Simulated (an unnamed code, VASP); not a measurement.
H4C: VASP beside the unnamed code

```xyz
40
Lattice="8.6854 0.0000 0.0000 0.0000 8.6854 0.0000 0.0000 0.0000 8.6854" Properties=species:S:1:pos:R:3 pbc="T T T"
C     4.5467    0.3767    4.6926
C     4.1316    4.1344    2.0654
C     5.3191    6.7908    8.3655
C     1.8478    6.0390    6.0579
C     6.4928    1.4042    1.2917
C     0.7819    3.3640    2.7714
C     7.8055    1.5083    6.3745
C     5.6481    4.7079    5.3902
H     5.0649    1.2777    5.0156
H     4.1397   -0.1344    5.5635
H     5.2479   -0.2810    4.1839
H     3.7377    0.6433    4.0138
H     4.0510    4.9988    2.7228
H     3.8930    3.2330    2.6255
H     5.1464    4.0619    1.6809
H     3.4344    4.2422    1.2360
H     6.1790    7.4248    8.1589
H     4.7544    7.2034    9.1986
H     5.6568    5.7894    8.6190
H     4.6854    6.7412    7.4831
H     2.4236    6.9369    5.8466
H     1.2119    6.2135    6.9227
H     2.5259    5.2149    6.2650
H     1.2314    5.7956    5.1958
H     6.6734    0.3443    1.4542
H     6.3706    1.9014    2.2501
H     5.5867    1.5318    0.7035
H     7.3353    1.8382    0.7583
H     0.9467    4.4014    2.4895
H    -0.2836    3.1559    2.7957
H     1.2123    3.1839    3.7539
H     1.2602    2.7140    2.0420
H     8.6352    0.8479    6.6166
H     8.0191    2.5111    6.7375
H     6.8995    1.1383    6.8483
H     7.6671    1.5352    5.2964
H     6.4288    5.1898    5.9734
H     5.1306    3.9801    6.0114
H     6.0876    4.2067    4.5310
H     4.9393    5.4578    5.0478
```

Alike in both runs: functional r2SCAN; dispersion D3(BJ); k mesh 1 × 1 × 1; occupations fermi-dirac, width 0.05 eV; no spin polarisation.

The unnamed code relaxed the structure, and its values are those at the end. VASP's run is a single point on that final structure, the one shown.

|  | VASP | unnamed code |
| --- | --- | --- |
| version | VASP 6.6.1 | unnamed code |
| potentials or method | VASP PAW PBE potentials, release 64 (C, H) | scalar-relativistic, plane waves, PAW |
| plane-wave cutoff (eV) | 520 | 500 |
| valence electrons in the cell | 64 | 64 |

The unnamed code gave:

| Item | Value |
| --- | --- |
| gap on the k mesh at the Fermi level (eV) | 8.33 |
| rms of the force components (eV/Å) | 0.017 |

Question: Estimate VASP's values.

Answer: gap on the k mesh at the Fermi level (eV): 8.34; rms of the force components (eV/Å): 0.027.

VASP's potentials were made for PBE, not for r2SCAN. The unnamed code's warnings: dispersion damping borrowed, xc potential rough in thin density.

How long it took:

|  | VASP | unnamed code |
| --- | --- | --- |
| wall time | not given | 296 s |
| run on | 1 core | 1 thread |
| processor | Intel Xeon Platinum 8488C (Sapphire Rapids) | Arm Neoverse V2 |
| launch command | `mpirun -np 1 vasp_gam > vasp.out` | `dft run input.yaml --threads 1 --pin off --max-ram 3072MiB --backend cpu --events-out ev --progress --plain --runs-dir out` |

Each time is that of a single run on a shared host, so it is rough. The unnamed code's time covers its whole relaxation, of 7 steps. The unnamed code was a development build. These times show the scale of the cost.
